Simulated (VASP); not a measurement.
Runs of VASP 6.6.1 on TiSi2. The structure is that of space group P6/mmm (No. 191), or close to it. The cells are those of the table. 

```tsv
task	level	cell	k mesh	cutoff (eV)	grid for exact exchange (PRECFOCK)	share of exact exchange	screening parameter	gap on the mesh (eV)	pressure (GPa)
single point	PBE-based screened hybrid with 15 % exact exchange	a = 4.375, b = 4.375, c = 2.561 Å, angles 90.0, 90.0, 120.0°, 3 atoms	4 × 4 × 5	520	Normal	0.15	0.2 1/Å	none	(a)
electric field gradients	PBE	a = 4.375, b = 4.375, c = 2.561 Å, angles 90.0, 90.0, 120.0°, 3 atoms	7 × 7 × 10	400	-	-	-	none	-0.5
single point	PBE	a = 4.383, b = 4.383, c = 2.549 Å, angles 90.0, 90.0, 120.0°, 3 atoms	7 × 7 × 10	500	-	-	-	none	-0.1
single point	PBE-based screened hybrid with 20 % exact exchange	a = 4.375, b = 4.375, c = 2.561 Å, angles 90.0, 90.0, 120.0°, 3 atoms	4 × 4 × 5	520	Normal	0.2	0.2 1/Å	none	-2.1
```

Alike in all rows: potentials or basis VASP PAW PBE potentials, release 64 (Ti_sv, Si); no spin polarisation; smearing fermi-dirac 0.05 eV.

Task: Estimate the missing entries.

Result: (a) -1.6.

Caveats: some runs use coarse meshes; the PAW data sets were made with another functional, which shifts forces and pressure a little (at least some runs).

A gap of «none» marks levels without a gap at the run's occupations.

Time and hardware: 4 timed runs behind this (inputs of 3 atoms) took 19 s to 55 min of wall time each, on one MPI rank of AMD EPYC 7R43 (Zen 3) or Intel Xeon 8481C. For example: PBE single point, 19 s. Launch command: `mpirun -np 1 vasp_std > vasp.out`. The hosts were shared, so the times are rough.
